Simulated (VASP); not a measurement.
HfO2, 3 atoms in the cell. The structure is cubic, space group Fm-3m (No. 225). The conventional cell has a = 5.041 Å, b = 5.041 Å, c = 5.041 Å, α = 90.00°, β = 90.00°, γ = 90.00°. Within 2.9 Å of Hf (site symmetry m-3m) lie 8 O at 2.18 Å. Within 2.9 Å of O (site symmetry -43m) lie 4 Hf at 2.18 Å and 6 O at 2.52 Å. 

```yaml
Program: VASP 6.6.1
Task: single point
Functional: revPBE
Dispersion: D3(BJ)
Potentials_or_basis: VASP PAW PBE potentials, release 64 (Hf_pv, O)
Cutoff: 600 eV
k_mesh: 8 × 8 × 8
Occupations: gaussian, width 0.05 eV
Spin: no spin polarisation
Dipole_correction: no
Further_INCAR_settings: ALGO = Normal; EDIFF = 1e-06; NBANDS = 18
```

Potentials or basis: VASP PAW PBE potentials, release 64 (Hf_pv, O).

Command:

```bash
$ cat potpaw_PBE.64/Hf_pv/POTCAR potpaw_PBE.64/O/POTCAR > POTCAR
$ mpirun -np 1 vasp_std > vasp.out
```

Hardware: 1 thread of Intel(R) Xeon(R) Processor (Emerald Rapids) (shared host).

How long does it take, and how much memory?

Wall time 15 s on 1 thread of Intel(R) Xeon(R) Processor (Emerald Rapids), on a shared host, peak memory 0.18 GiB. Counts: scf iterations 14, k points 29.
